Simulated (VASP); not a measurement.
# BN (F-43m) in VASP: notebook

The runs below take BN through single point, with LDA.

Program: VASP 6.6.1. These are calculated values, not measurements. Logs are shortened: lines on timing, memory, paths and dates and some standing lists are left out, and cuts for length are marked.

## 1. The cell of the first run

It takes space group F-43m (No. 216, cubic). Conventional cell: a = 3.590 Å, b = 3.590 Å, c = 3.590 Å, α = 90.00°, β = 90.00°, γ = 90.00°. Within 2.1 Å of B (site symmetry -43m) lie 4 N at 1.55 Å. Within 2.1 Å of N (site symmetry -43m) lie 4 B at 1.55 Å.

## 2. Single point, LDA

INCAR reads:

```
SYSTEM = BN
ALGO     = Normal         ! electronic algorithm
EDIFF    = 1E-6           ! SCF threshold, eV
ENCUT    = 600            ! plane-wave cutoff, eV
GGA_COMPAT= .FALSE.      
ISIF     = 2              ! what is computed and relaxed
ISMEAR   = 0              ! smearing method
LASPH    = .TRUE.         ! aspherical terms in the spheres
LCHARG   = .TRUE.         ! write CHGCAR
LELF     = .TRUE.         ! ELF
LREAL    = .FALSE.        ! projectors in reciprocal space
LVHAR    = .TRUE.       
LWAVE    = .FALSE.        ! write WAVECAR
NBANDS   = 11             ! bands
NELM     = 120            ! most SCF steps
PREC     = Accurate       ! precision mode
SIGMA    = 0.01           ! smearing width, eV
```

KPOINTS reads:

```
k-points
0
G
  12 12 12
  0 0 0
```

POSCAR reads:

```
BN
1.0
    0.0000000000      1.7947797457      1.7947797457
    1.7947797457      0.0000000000      1.7947797457
    1.7947797457      1.7947797457      0.0000000000
B N
1 1
Direct
    0.0000000000      0.0000000000      0.0000000000
    0.7500000000      0.7500000000      0.7500000000
```

Potentials or basis: VASP PAW LDA potentials, release 64 (B, N).

On the command line:

```bash
> cat potpaw_LDA.64/B/POTCAR potpaw_LDA.64/N/POTCAR > POTCAR
> mpirun -np 1 vasp_std > vasp.out
```

OUTCAR:

```text
SYSTEM = BN
   EDIFF = 1E-6
   ENCUT = 600
   ISIF = 2
   ISMEAR = 0
   LASPH = .TRUE.
   LREAL = .FALSE.
   NELM = 120
   PREC = Accurate

 ion  position               nearest neighbor table
   1  0.000  0.000  0.000-   2 1.55   2 1.55   2 1.55   2 1.55
   2  0.750  0.750  0.750-   1 1.55   1 1.55   1 1.55   1 1.55

  LATTYP: Found a face centered cubic cell.
 ALAT       =     3.5895594914

  Lattice vectors:

 A1 = (   0.0000000000,   1.7947797457,   1.7947797457)
 A2 = (   1.7947797457,   0.0000000000,   1.7947797457)
 A3 = (   1.7947797457,   1.7947797457,   0.0000000000)

Analysis of symmetry for initial positions (statically):
=====================================================================
 Subroutine PRICEL returns:
 Original cell was already a primitive cell.

 Routine SETGRP: Setting up the symmetry group for a
 face centered cubic supercell.

 Subroutine GETGRP returns: Found 24 space group operations
 (whereof 24 operations were pure point group operations)
 out of a pool of 48 trial point group operations.

The static configuration has the point symmetry T_d .

Analysis of symmetry for dynamics (positions and initial velocities):
=====================================================================
 Subroutine PRICEL returns:
 Original cell was already a primitive cell.

 Routine SETGRP: Setting up the symmetry group for a
 face centered cubic supercell.

 Subroutine GETGRP returns: Found 24 space group operations
 (whereof 24 operations were pure point group operations)
 out of a pool of 48 trial point group operations.

The dynamic configuration has the point symmetry T_d .

 Subroutine INISYM returns: Found 24 space group operations
 (whereof 24 operations are pure point group operations),
 and found     1 'primitive' translations

----------------------------------------------------------------------------------------

                                     Primitive cell

  volume of cell :      11.5628

  direct lattice vectors                    reciprocal lattice vectors
     0.000000000  1.794779746  1.794779746    -0.278585716  0.278585716  0.278585716
     1.794779746  0.000000000  1.794779746     0.278585716 -0.278585716  0.278585716
     1.794779746  1.794779746  0.000000000     0.278585716  0.278585716 -0.278585716

  length of vectors
     2.538201858  2.538201858  2.538201858     0.482524614  0.482524614  0.482524614

  position of ions in fractional coordinates (direct lattice)
     0.000000000  0.000000000  0.000000000
     0.750000000  0.750000000  0.750000000

  ion indices of the primitive-cell ions
   primitive index   ion index
                 1           1
                 2           2

----------------------------------------------------------------------------------------

 KPOINTS: k-points

Automatic generation of k-mesh.
 Grid dimensions read from file:
 generate k-points for:   12   12   12

 Generating k-lattice:

  Cartesian coordinates                     Fractional coordinates (reciprocal lattice)
    -0.023215476  0.023215476  0.023215476     0.083333333  0.000000000  0.000000000
     0.023215476 -0.023215476  0.023215476     0.000000000  0.083333333  0.000000000
     0.023215476  0.023215476 -0.023215476     0.000000000  0.000000000  0.083333333

  Length of vectors
     0.040210384  0.040210384  0.040210384

  Shift w.r.t. Gamma in fractional coordinates (k-lattice)
     0.000000000  0.000000000  0.000000000

 Subroutine IBZKPT returns following result:
 ===========================================

 Found     72 irreducible k-points:

 Following reciprocal coordinates:
            Coordinates               Weight
  0.000000  0.000000  0.000000      1.000000
  0.083333  0.000000  0.000000      8.000000
  0.166667  0.000000  0.000000      8.000000
  0.250000  0.000000  0.000000      8.000000
  0.333333  0.000000  0.000000      8.000000
  0.416667  0.000000  0.000000      8.000000
[... 16 lines left out ...]
  0.500000  0.166667  0.000000     24.000000
 -0.416667  0.166667  0.000000     24.000000
 [... further k-points ...]
   k-points           NKPTS =     72   k-points in BZ     NKDIM =     72   number of bands    NBANDS=     11
   number of dos      NEDOS =    301   number of ions     NIONS =      2
   total plane-waves  NPLWV =   8000
   dimension x,y,z NGX =    20 NGY =   20 NGZ =   20
   dimension x,y,z NGXF=    40 NGYF=   40 NGZF=   40
   ions per type =               1   1
   NGX,Y,Z   is equivalent  to a cutoff of  13.10, 13.10, 13.10 a.u.
   NGXF,Y,Z  is equivalent  to a cutoff of  26.20, 26.20, 26.20 a.u.
 SYSTEM =  BN
   PREC   = accura    normal or accurate (medium, high low for compatibility)
   ISTART =      0    job   : 0-new  1-cont  2-samecut
   ICHARG =      2    charge: 1-file 2-atom 10-const
   ISPIN  =      1    spin polarized calculation?
   LNONCOLLINEAR =      F non collinear calculations
   LSORBIT =      F    spin-orbit coupling
   LASPH  =      T    aspherical Exc in radial PAW
   ENCUT  =  600.0 eV  44.10 Ry    6.64 a.u.   5.07  5.07  5.07*2*pi/ulx,y,z
   NELM   =    120;   NELMIN=  2; NELMDL= -5     # of ELM steps
   EDIFF  = 0.1E-05   stopping-criterion for ELM
   LREAL  =      F    real-space projection
   EDIFFG = 0.1E-04   stopping-criterion for IOM
   NSW    =      0    number of steps for IOM
   IBRION =     -1    ionic relax: 0-MD 1-quasi-New 2-CG
   NFREE  =      0    steps in history (QN), initial steepest desc. (CG)
   ISIF   =      2    stress and relaxation
   ISYM   =      2    0-nonsym 1-usesym 2-fastsym
   POTIM  = 0.5000    time-step for ionic-motion
   TEBEG  =    0.0;   TEEND  =   0.0 temperature during run
   PSTRESS=    0.0 pullay stress
   NELECT =       8.0000    total number of electrons
   NUPDOWN=      -1.0000    fix difference up-down
   EMIN   =  10.00;   EMAX   =-10.00  energy-range for DOS
   EFERMI =   0.00;   METHOD = LEGACY
   ISMEAR =     0;   SIGMA  =   0.01  broadening in eV -4-tet -1-fermi 0-gaus
   EFERMI_NEDOS =   21; number of points for ismear=-14 and -15
   IALGO  =     38    algorithm
   IMIX   =      4    mixing-type and parameters
     AMIX     =   0.40;   BMIX     =  1.00
     AMIX_MAG =   1.60;   BMIX_MAG =  1.00
  volume/ion in A,a.u.               =       5.78        39.01
  Fermi-wavevector in a.u.,A,eV,Ry     =   1.447939  2.736208 28.524995  2.096528
  Thomas-Fermi vector in A             =   2.565837
   LORBIT       =      0    0 simple, 1 ext, 2 COOP (PROOUT), +10 PAW based schemes
   GGA     = CA    functional components
   LHFCALC =     F    Hartree Fock is set to
   AEXX    =    0.0000 exact exchange contribution
   IVDW    =     0    specifies the selected vdW correction
   LEPSILON=     F    determine dielectric tensor
   LRPA    =     F    only Hartree local field effects (RPA)
 non-spin polarized calculation
 Gauss-broadening in eV      SIGMA  =   0.01
  energy-cutoff  :      600.00
  volume of cell :       11.56
 maximum number of plane-waves:       397
   NGX = 11   NGY = 11   NGZ = 11

 number of electron       7.9999999 magnetization

 Free energy of the ion-electron system (eV)
  ---------------------------------------------------
  ext. energy  EPLUGINS =         0.00000000
  ---------------------------------------------------
  free energy    TOTEN  =       -19.41610191 eV

  energy without entropy =      -19.41610191  energy(sigma->0) =      -19.41610191

 E-fermi :   7.7604     XC(G=0): -13.2070

 val. band max:        7.6552975950   @ k =   0.0000   0.0000   0.0000
 cond. band min:      12.0240677757   @ k =   0.5000   0.5000   0.0000
 fundamental gap:      4.3687701807
 Fermi energy:         7.7604360655

 k-point     1 :       0.0000    0.0000    0.0000
  band No.  band energies     occupation
      1     -12.6556      2.00000
      2       7.6553      2.00000
      3       7.6553      2.00000
      4       7.6553      2.00000
      5      16.4389      0.00000
      6      16.4389      0.00000
      7      16.4389      0.00000
      8      18.4417      0.00000
      9      32.5475      0.00000
     10      35.7048      0.00000
     11      35.7048      0.00000

 k-point     2 :       0.0833    0.0000    0.0000
  band No.  band energies     occupation
      1     -12.4832      2.00000
      2       6.7370      2.00000
      3       7.4688      2.00000
      4       7.4688      2.00000
      5      16.6988      0.00000
      6      16.7200      0.00000
      7      16.7200      0.00000
      8      18.9586      0.00000
      9      32.2425      0.00000
     10      33.3288      0.00000
     11      33.3288      0.00000

 k-point     3 :       0.1667    0.0000    0.0000
  band No.  band energies     occupation
      1     -11.9717      2.00000
      2       4.6171      2.00000
      3       7.0166      2.00000
      4       7.0166      2.00000
      5      17.1156      0.00000
      6      17.3700      0.00000
      7      17.3700      0.00000
      8      20.1887      0.00000
      9      31.5671      0.00000
     10      31.7410      0.00000
     11      31.7410      0.00000

 k-point     4 :       0.2500    0.0000    0.0000
  band No.  band energies     occupation
      1     -11.1429      2.00000
      2       2.1170      2.00000
      3       6.4962      2.00000
      4       6.4962      2.00000
      5      17.5074      0.00000
      6      17.9850      0.00000
      7      17.9850      0.00000
      8      21.4148      0.00000
      9      31.0131      0.00000
     10      31.3290      0.00000
     11      31.3290      0.00000
[... 239 lines left out ...]
 k-point    22 :       0.4167    0.1667    0.0000
  band No.  band energies     occupation
      1      -9.1275      2.00000
      2      -0.6325      2.00000
      3       4.4813      2.00000
      4       4.6198      2.00000
      5      16.1530      0.00000
      6      20.2550      0.00000
      7      20.5657      0.00000
      8      21.5231      0.00000
      9      28.0217      0.00000
     10      34.0433      0.00000
     11      36.2062      0.00000

 k-point    23 :       0.5000    0.1667    0.0000
  band No.  band energies     occupation
      1      -8.1012      2.00000
      2      -2.2564      2.00000
      3       3.8822      2.00000
      4       4.6963      2.00000
      5      16.4974      0.00000
      6      20.2340      0.00000
      7      20.3130      0.00000
      8      22.8226      0.00000
      9      28.3746      0.00000
     10      34.2144      0.00000
     11      35.3844      0.00000

 k-point    24 :      -0.4167    0.1667    0.0000
  band No.  band energies     occupation
      1      -7.8995      2.00000
      2      -2.5438      2.00000
      3       3.4688      2.00000
      4       5.0206      2.00000
      5      16.9480      0.00000
      6      19.9111      0.00000
      7      20.1021      0.00000
      8      23.4503      0.00000
      9      28.6561      0.00000
     10      33.0963      0.00000
     11      34.4743      0.00000

 [... further k-points ...]

------------------------ aborting loop because EDIFF is reached ----------------------------------------

  FORCE on cell =-STRESS in cart. coord.  units (eV):
  Direction    XX          YY          ZZ          XY          YZ          ZX
  --------------------------------------------------------------------------------------
  -------------------------------------------------------------------------------------
  Total       -0.1626940     -0.1626940     -0.1626940     -0.0000000      0.0000000      0.0000000
  in kB      -22.5433578    -22.5433578    -22.5433578     -0.0000000      0.0000000      0.0000000
  external PRESSURE =     -22.5433578 kB  Pullay stress =       0.0000000 kB

 VOLUME and BASIS-vectors are now :
 -----------------------------------------------------------------------------
  energy-cutoff  :      600.00
  volume of cell :       11.56
      direct lattice vectors                 reciprocal lattice vectors
     0.000000000  1.794779746  1.794779746    -0.278585716  0.278585716  0.278585716
     1.794779746  0.000000000  1.794779746     0.278585716 -0.278585716  0.278585716
     1.794779746  1.794779746  0.000000000     0.278585716  0.278585716 -0.278585716

 POSITION                                       TOTAL-FORCE (eV/Angst)
 -----------------------------------------------------------------------------------
      0.00000      0.00000      0.00000        -0.000000      0.000000      0.000000
      2.69217      2.69217      2.69217         0.000000     -0.000000     -0.000000
 -----------------------------------------------------------------------------------
    total drift:                                0.000000      0.000000      0.000000

  FREE ENERGIE OF THE ION-ELECTRON SYSTEM (eV)
  ---------------------------------------------------
  free  energy   TOTEN  =       -19.4161019057 eV

  energy  without entropy=      -19.4161019057  energy(sigma->0) =      -19.41610191
```

Wall time 7.8 s (1 thread of AMD EPYC (Zen 3), shared host); peak memory 0.09 GiB.

Results:

```
Free energy            : -19.4161 eV
Pressure               : -2.3 GPa
Band gap on the k mesh : 4.37 eV (least direct gap 8.78 eV)
```

A k mesh can miss the band edges.

(Part 1 of 2 ends here.)
